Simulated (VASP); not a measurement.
A run of VASP 6.6.1 is set up as follows.

File INCAR:

```
SYSTEM = RbMgH2
ALGO = Normal ; EDIFF = 1E-7
EDIFFG = -0.04 ; ENCUT = 840
GGA = PE ; GGA_COMPAT = .False.
IBRION = 2 ; ISIF = 3
ISMEAR = 0 ; LASPH = .True.
LCHARG = .False. ; LREAL = .False.
LWAVE = .False. ; NELM = 120
NELMIN = 4 ; NSW = 90
PREC = Accurate ; SIGMA = 0.1
```

KPOINTS

```
k-points
0
Gamma
  6 6 4
  0 0 0
```

POSCAR

```
RbMgH2
1.0
    3.6178603200      0.0000000000      0.0000000000
   -1.8089301600      3.1331589400      0.0000000000
    0.0000000000      0.0000000000      5.6443766300
Rb Mg H
1 1 2
Direct
    0.0000000000      0.0000000000      0.0000000000
    0.0000000000      0.0000000000      0.5000000000
    0.3333333300      0.6666666700      0.0000000000
    0.6666666700      0.3333333300      0.0000000000
```

Potentials or basis: VASP PAW PBE potentials, release 64 (Rb_sv, Mg_sv, H).

The run is started by

```console
$ cat potpaw_PBE.64/Rb_sv/POTCAR potpaw_PBE.64/Mg_sv/POTCAR potpaw_PBE.64/H/POTCAR > POTCAR
$ mpirun -np 1 vasp_std > vasp.out
```

(1) What does it give for the space group after relaxing (to 0.1 Å)?

(2) Predict the relaxed volume.

Answers

(1) P6/mmm (No. 191).

(2) 35.14 Å³/atom.

Caveat: the volume moved by over 15 % at a fixed basis, so the end points are rough; an odd number of electrons without spin polarisation forces a metal; a magnetic or distorted state may lie lower.

The PBE cell relaxation behind this (4 atoms in its input) needed 7.8 min of wall time on one MPI rank of AMD EPYC 7R43 (Zen 3). The host was shared with other jobs.
